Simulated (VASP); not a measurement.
# Ac2TeO2 (P-3m1) in VASP: electric field gradients with PBEsol

Aim: the electric field gradients of Ac2TeO2 with PBEsol.

Everything below comes from runs of VASP 6.6.1. Logs are shortened: lines on timing, memory, paths and dates and some standing lists are left out, and cuts for length are marked.

## 1. The cell of the first run

Symmetry: P-3m1, No. 164, trigonal system. Conventional cell: a = 4.246 Å, b = 4.246 Å, c = 7.754 Å, α = 90.00°, β = 90.00°, γ = 120.00°. Ac (site symmetry 3m) has 4 O at 2.47 to 2.54 Å and 3 Te at 3.38 Å within 3.4 Å. Within 3.3 Å of O (site symmetry 3m) lie 4 Ac at 2.47 to 2.54 Å and 3 O at 3.05 Å. Te (site symmetry -3m) has 6 Ac at 3.38 Å and 6 O at 3.85 Å and 6 Te at 4.25 Å within 4.4 Å.

## 2. Electric field gradients, PBEsol

Input file INCAR:

```
PREC = Accurate ; ENCUT = 520
EDIFF = 1E-8 ; ISMEAR = 0
SIGMA = 0.05 ; LREAL = F
LASPH = T ; NELM = 100
ALGO = Fast ; ISIF = 2
LWAVE = F ; LCHARG = F
GGA = PS ; LEFG = T
NBANDS = 28
```

Input file KPOINTS:

```
Automatic mesh
0
Gamma
  6 6 4
```

Input file POSCAR:

```
Ac2TeO2
1.0
    4.2464341583      0.0000000000      0.0000000000
   -2.1232170792      3.6775198565      0.0000000000
    0.0000000000      0.0000000000      7.7540119745
Ac O Te
2 2 1
Direct
    0.3333333333      0.6666666667      0.2992716799
    0.6666666667      0.3333333333      0.7007283201
    0.3333333333      0.6666666667      0.6172960369
    0.6666666667      0.3333333333      0.3827039631
    0.0000000000      0.0000000000      0.0000000000
```

Potentials or basis: VASP PAW PBE potentials, release 64 (Ac, O, Te).

Run with:

```sh
$ cat potpaw_PBE.64/Ac/POTCAR potpaw_PBE.64/O/POTCAR potpaw_PBE.64/Te/POTCAR > POTCAR
$ mpirun -np 1 vasp_std > vasp.out
```

OUTCAR:

```text
PREC = Accurate
   ENCUT = 520
   EDIFF = 1E-8
   ISMEAR = 0
   LREAL = F
   LASPH = T
   NELM = 100
   ISIF = 2
   GGA = PS

 ion  position               nearest neighbor table
   1  0.333  0.667  0.299-   3 2.47   4 2.54   4 2.54   4 2.54   5 3.38   5 3.38   5 3.38
   2  0.667  0.333  0.701-   4 2.47   3 2.54   3 2.54   3 2.54   5 3.38   5 3.38   5 3.38
   3  0.333  0.667  0.617-   1 2.47   2 2.54   2 2.54   2 2.54
   4  0.667  0.333  0.383-   2 2.47   1 2.54   1 2.54   1 2.54
   5  0.000  0.000  0.000-   1 3.38   2 3.38   1 3.38   2 3.38   2 3.38   1 3.38

  LATTYP: Found a hexagonal cell.
 ALAT       =     4.2464341583
 C/A-ratio  =     1.8260054637

  Lattice vectors:

 A1 = (   4.2464341583,   0.0000000000,   0.0000000000)
 A2 = (  -2.1232170792,   3.6775198565,   0.0000000000)
 A3 = (   0.0000000000,   0.0000000000,   7.7540119745)

Analysis of symmetry for initial positions (statically):
=====================================================================
 Subroutine PRICEL returns:
 Original cell was already a primitive cell.

 Routine SETGRP: Setting up the symmetry group for a
 hexagonal supercell.

 Subroutine GETGRP returns: Found 12 space group operations
 (whereof 12 operations were pure point group operations)
 out of a pool of 24 trial point group operations.

The static configuration has the point symmetry D_3d.

Analysis of symmetry for dynamics (positions and initial velocities):
=====================================================================
 Subroutine PRICEL returns:
 Original cell was already a primitive cell.

 Routine SETGRP: Setting up the symmetry group for a
 hexagonal supercell.

 Subroutine GETGRP returns: Found 12 space group operations
 (whereof 12 operations were pure point group operations)
 out of a pool of 24 trial point group operations.

The dynamic configuration has the point symmetry D_3d.

 Subroutine INISYM returns: Found 12 space group operations
 (whereof 12 operations are pure point group operations),
 and found     1 'primitive' translations

----------------------------------------------------------------------------------------

[... 145 lines left out ...]

 E-fermi :   6.1790     XC(G=0): -10.0645

 val. band max:        5.8861505691   @ k =   0.0000   0.0000   0.5000
 cond. band min:       6.9584999704   @ k =   0.0000   0.0000   0.0000
 fundamental gap:      1.0723494013
 Fermi energy:         6.1790244939

 k-point     1 :       0.0000    0.0000    0.0000
  band No.  band energies     occupation
      1     -28.0564      2.00000
      2     -27.9744      2.00000
      3     -12.1755      2.00000
      4     -11.4211      2.00000
      5      -7.8174      2.00000
      6      -7.8174      2.00000
[... 733 lines left out ...]
     27      11.4019      0.00000
     28      11.8847      0.00000

------------------------ aborting loop because EDIFF is reached ----------------------------------------

  FORCE on cell =-STRESS in cart. coord.  units (eV):
  Direction    XX          YY          ZZ          XY          YZ          ZX
  --------------------------------------------------------------------------------------
  -------------------------------------------------------------------------------------
  Total       -0.0049167     -0.0049167      0.0308192      0.0000000      0.0000000      0.0000000
  in kB       -0.0650552     -0.0650552      0.4077798      0.0000000      0.0000000      0.0000000
  external PRESSURE =       0.0925564 kB  Pullay stress =       0.0000000 kB

 VOLUME and BASIS-vectors are now :
 -----------------------------------------------------------------------------
  energy-cutoff  :      520.00
  volume of cell :      121.09
      direct lattice vectors                 reciprocal lattice vectors
     4.246434158  0.000000000  0.000000000     0.235491700  0.135961197  0.000000000
    -2.123217079  3.677519857  0.000000000     0.000000000  0.271922393  0.000000000
     0.000000000  0.000000000  7.754011975     0.000000000  0.000000000  0.128965496

 POSITION                                       TOTAL-FORCE (eV/Angst)
 -----------------------------------------------------------------------------------
     -0.00000      2.45168      2.32056         0.000000     -0.000000     -0.002845
      2.12322      1.22584      5.43346        -0.000000      0.000000      0.002845
     -0.00000      2.45168      4.78652        -0.000000     -0.000000      0.006488
      2.12322      1.22584      2.96749         0.000000      0.000000     -0.006488
      0.00000      0.00000      0.00000        -0.000000      0.000000      0.000000
 -----------------------------------------------------------------------------------
    total drift:                               -0.000000      0.000000      0.000000

  FREE ENERGIE OF THE ION-ELECTRON SYSTEM (eV)
  ---------------------------------------------------
  free  energy   TOTEN  =       -37.4278936824 eV

  energy  without entropy=      -37.4278936824  energy(sigma->0) =      -37.42789368

 Electric field gradients (V/A^2)
---------------------------------------------------------------------
 ion       V_xx      V_yy      V_zz      V_xy      V_xz      V_yz
---------------------------------------------------------------------
   1      27.349    27.349   -54.698    -0.000    -0.000     0.000
   2      27.349    27.349   -54.698    -0.000    -0.000     0.000
   3       7.246     7.244   -14.489    -0.002    -0.000     0.000
   4       7.246     7.244   -14.489    -0.002    -0.000     0.000
   5     -50.680   -50.680   101.360    -0.000    -0.000     0.000
---------------------------------------------------------------------

 Electric field gradients after diagonalization (V/A^2)
 (convention: |V_zz| > |V_xx| > |V_yy|)
----------------------------------------------------------------------
 ion       V_xx      V_yy      V_zz     asymmetry (V_yy - V_xx)/ V_zz
----------------------------------------------------------------------
   1      27.350    27.349   -54.698       0.000
   2      27.350    27.349   -54.698       0.000
   3       7.247     7.243   -14.489       0.000
   4       7.247     7.243   -14.489       0.000
   5     -50.680   -50.680   101.360       0.000
----------------------------------------------------------------------

           NMR quadrupolar parameters

 Cq : quadrupolar parameter    Cq=e*Q*V_zz/h
 eta: asymmetry parameters     (V_yy - V_xx)/ V_zz
 Q  : nuclear electric quadrupole moment in mb (millibarn)
----------------------------------------------------------------------
 ion       Cq(MHz)       eta       Q (mb)
----------------------------------------------------------------------
   1      -0.132       0.000       1.000
   2      -0.132       0.000       1.000
   3      -0.035       0.000       1.000
   4      -0.035       0.000       1.000
   5       0.245       0.000       1.000
----------------------------------------------------------------------
```

OSZICAR:

```text
N       E                     dE             d eps       ncg     rms          rms(c)
DAV:   1     0.479344493521E+03    0.47934E+03   -0.15852E+04  1344   0.129E+03
DAV:   2     0.518774346637E+02   -0.42747E+03   -0.41803E+03  1608   0.369E+02
DAV:   3    -0.355511404002E+02   -0.87429E+02   -0.84007E+02  2176   0.152E+02
DAV:   4    -0.419278403635E+02   -0.63767E+01   -0.63612E+01  2272   0.429E+01
[... 12 lines left out ...]
RMM:  63    -0.374278936365E+02   -0.15354E-07   -0.16630E-07  1062   0.135E-03    0.537E-04
RMM:  64    -0.374278936500E+02   -0.13530E-07   -0.14577E-07  1012   0.128E-03    0.576E-04
RMM:  65    -0.374278936610E+02   -0.10996E-07   -0.12050E-07   878   0.118E-03    0.583E-04
RMM:  66    -0.374278936741E+02   -0.13065E-07   -0.12177E-07  1131   0.117E-03    0.438E-04
RMM:  67    -0.374278936824E+02   -0.82950E-08   -0.94459E-08  1022   0.110E-03
   1 F= -.37427894E+02 E0= -.37427894E+02  d E =-.492486E-18
```

stdout:

```text
[... 57 lines left out ...]
 num prob  num prob  num prob  num prob  num prob  num prob  num prob  num prob  num prob  num prob  num prob  num prob  num prob  num prob  num prob  num prob  num prob  num prob  num prob  num prob  num prob  num prob  num prob  num prob  num prob  num prob  num prob  num prob  num prob  num prob  num prob  num prob  num prob  num prob RMM:  57    -0.374278935072E+02   -0.33655E-07   -0.34951E-07  1112   0.191E-03    0.621E-04
 num prob  num prob  num prob  num prob  num prob  num prob  num prob  num prob  num prob  num prob  num prob  num prob  num prob  num prob  num prob  num pr
```

Wall time 4.1 min (1 thread of Intel Xeon 6975P-C (Granite Rapids), shared host); peak memory 0.31 GiB.

What came out:

| Quantity | Value |
| --- | --- |
| Free energy | -37.4279 eV |
| Pressure | 0.0 GPa |
| Largest force | 0.006 eV/Å |
| Band gap on the k mesh | 1.07 eV (least direct gap 1.18 eV) |
| Largest electric field gradient by atom | Ac -54.7; O -14.5; Te +101.4 V/Å² |

Forces on the atoms (eV/Å):
```
Ac   0.000  0.000 -0.003
Ac   0.000  0.000  0.003
O    0.000  0.000  0.006
O    0.000  0.000 -0.006
Te   0.000  0.000  0.000
```

Electric field gradients, principal values (V/Å²):
| atom | least | middle | greatest (by size) |
| --- | --- | --- | --- |
| 1 Ac | 27.349 | 27.350 | -54.698 |
| 2 Ac | 27.349 | 27.350 | -54.698 |
| 3 O | 7.243 | 7.247 | -14.489 |
| 4 O | 7.243 | 7.247 | -14.489 |
| 5 Te | -50.680 | -50.680 | 101.360 |

Caveat: without QUAD_EFG the Cq values of the log hold for a quadrupole moment of 1 mb, not for the nuclei; the PAW data sets were made with another functional, which shifts forces and pressure a little; spin-orbit coupling is left out, which moves the levels of the heavy elements. A k mesh can miss the band edges.
